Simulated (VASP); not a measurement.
Wanted: the native input for a VASP 6.6.1 run.

```yaml
Task: single point
Functional: PBE
Potentials_or_basis: VASP PAW PBE potentials, release 64 (W_sv, Sr_sv, O, V_sv)
Cutoff: 520 eV
k_mesh: 6 × 6 × 6
Occupations: methfessel-paxton, width 0.0366 eV
Spin: no spin polarisation
Hubbard_terms: V d U = 4.37 eV, W d U = 3.09 eV
Dipole_correction: no
Further_INCAR_settings: ALGO = Normal; EDIFF = 1e-06; NBANDS = 52
```

The structure of Sr2VWO6 lies in POSCAR:

```
Sr2VWO6
1.0
    0.0000000000      3.9616310000      3.9616310000
    3.9616310000      0.0000000000      3.9616310000
    3.9616310000      3.9616310000      0.0000000000
W Sr O V
1 2 6 1
Direct
    0.0000000000      0.0000000000      0.0000000000
    0.2500000000      0.2500000000      0.2500000000
    0.7500000000      0.7500000000      0.7500000000
    0.7500000000      0.2500000000      0.2500000000
    0.2500000000      0.7500000000      0.2500000000
    0.2500000000      0.7500000000      0.7500000000
    0.7500000000      0.2500000000      0.7500000000
    0.2500000000      0.2500000000      0.7500000000
    0.7500000000      0.7500000000      0.2500000000
    0.5000000000      0.5000000000      0.5000000000
```

The input as run:

INCAR

```
SYSTEM = Sr2VWO6
PREC     = Accurate       ! precision mode
ENCUT    = 520            ! plane-wave cutoff, eV
EDIFF    = 1E-6           ! SCF threshold, eV
ISMEAR   = 1              ! smearing method
SIGMA    = 0.0366         ! smearing width, eV
LREAL    = .False.        ! projectors in reciprocal space
LASPH    = .True.         ! aspherical terms in the spheres
NELM     = 150            ! most SCF steps
ALGO     = Normal         ! electronic algorithm
ISIF     = 2              ! what is computed and relaxed
LWAVE    = .False.        ! write WAVECAR
LCHARG   = .False.        ! write CHGCAR
LMAXMIX  = 4              ! l up to which the mixer works
LDAU     = .True.         ! DFT+U
LDAUTYPE = 2            
LDAUL    = 2 -1 -1 2      ! shell
LDAUU    = 3.09 0 0 4.37  ! U, eV
LDAUJ    = 0 0 0 0      
LDAUPRINT= 1            
GGA      = PE             ! functional
NBANDS   = 52             ! bands
```

KPOINTS

```
Automatic mesh
0
Gamma
  6 6 6
  0 0 0
```

Potentials or basis: VASP PAW PBE potentials, release 64 (W_sv, Sr_sv, O, V_sv).

Launch:

```bash
$ cat potpaw_PBE.64/W_sv/POTCAR potpaw_PBE.64/Sr_sv/POTCAR potpaw_PBE.64/O/POTCAR potpaw_PBE.64/V_sv/POTCAR > POTCAR
$ mpirun -np 1 vasp_std > vasp.out
```

Results of the run:

* Pressure: 1.2 GPa
* Band gap on the k mesh: zero (an odd number of electrons rules out a gap without spin polarisation)

Caveat: spin-orbit coupling is left out, which moves the levels of the heavy elements; an odd number of electrons without spin polarisation forces a metal; a magnetic or distorted state may lie lower; the run has no spin polarisation; U without spin polarisation on a metal has little footing.

It took 2.3 min on 1 thread of Intel(R) Xeon(R) Platinum 8375C CPU @ 2.90GHz (Ice Lake) (shared host), peak memory 0.32 GiB.
